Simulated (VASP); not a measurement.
Set up this calculation in VASP 6.6.1, as the native input.

```
Task                   : single point
Functional             : PBE
Potentials or basis    : VASP PAW PBE potentials, release 64 (Ga_d, N)
Cutoff                 : 600 eV
k mesh                 : 17 × 17 × 17
Occupations            : fermi-dirac, width 0.05 eV
Spin                   : no spin polarisation
Dipole correction      : no
Further INCAR settings : ALGO = Normal; EDIFF = 1e-06; NBANDS = 16
```

The structure of GaN (zincblende type) lies in POSCAR:

```
GaN
1.0
    0.0000000000      1.9598877748      1.9598877748
    1.9598877748      0.0000000000      1.9598877748
    1.9598877748      1.9598877748      0.0000000000
Ga N
1 1
Direct
    0.0000000000      0.0000000000      0.0000000000
    0.2500000000      0.2500000000      0.2500000000
```

The input as run:

INCAR

```
ALGO = Normal ; EDIFF = 1E-6
ENCUT = 600 ; GGA = PE
GGA_COMPAT = F ; ISIF = 2
ISMEAR = -1 ; LASPH = T
LCHARG = F ; LREAL = F
LWAVE = F ; NBANDS = 16
NELM = 120 ; PREC = Accurate
SIGMA = 0.05
```

KPOINTS

```
k-points
0
Gamma
  17 17 17
```

Potentials or basis: VASP PAW PBE potentials, release 64 (Ga_d, N).

Command:

```bash
$ cat potpaw_PBE.64/Ga_d/POTCAR potpaw_PBE.64/N/POTCAR > POTCAR
$ mpirun -np 1 vasp_std > vasp.out
```

It gave:

```yaml
Pressure: 198.1 GPa
Band_gap_on_the_k_mesh: 3.42 eV (least direct gap 4.30 eV)
```

Caveat: the cell stands under pressure; an odd mesh through Γ misses points on the zone boundary, where band edges can lie.

It took 47 s on 1 thread of Intel Xeon 8481C (shared host), peak memory 0.18 GiB.
